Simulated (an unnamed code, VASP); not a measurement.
**Two plane-wave programs on AlRu**

```
Al Ru
1.0
     3.00389    0.00000    0.00000
     0.00000    3.00389    0.00000
     0.00000    0.00000    6.00778
Al Ru
2 2
Direct
  0.00000 0.00000 0.99251
  0.00000 0.00000 0.50749
  0.50000 0.50000 0.25000
  0.50000 0.50000 0.75000
```

Change from the starting cell: mode 4 frozen in at -0.000 Å and mode 12 at -0.045 Å (largest displacements).

Alike in both runs: task single point; functional PBE; k mesh 14 × 14 × 8; occupations gaussian, width 0.15 eV; no spin polarisation.

|  | VASP | unnamed code |
| --- | --- | --- |
| version | VASP 6.6.1 | unnamed code |
| potentials or method | VASP PAW PBE potentials, release 64 (Al, Ru_pv) | scalar-relativistic, plane waves, PAW |
| plane-wave cutoff (eV) | 520 | 420 |
| valence electrons in the cell | 34 | 38 |

|  | VASP | unnamed code | unnamed code less VASP |
| --- | --- | --- | --- |
| gap on the k mesh at the Fermi level (eV) | none | none | - |
| pressure (GPa) | 0.2 | 0.2 | 0.00 |
| rms of the force components (eV/Å) | 0.198 | 0.197 | -0.0004 |

Atom by atom the forces differ by 0.000 eV/Å (rms over components). A gap of «none» marks a metal or a gap that the smearing closes. VASP's potentials hold 34 valence electrons a cell and the unnamed code's 38, so a difference there can come from the potentials and not from the codes.

Run times:

- unnamed code: 2.7 s of wall time on 2 threads of an AMD EPYC 9R45 (Zen 5), started by `dft run input.yaml --threads 2 --pin off --max-ram 4096MiB --backend cpu --events-out ev --progress --plain --runs-dir out`.

Each run was timed once on a host shared with other jobs, which can slow it. A time includes anything else that the run computed. The unnamed code was a development build.
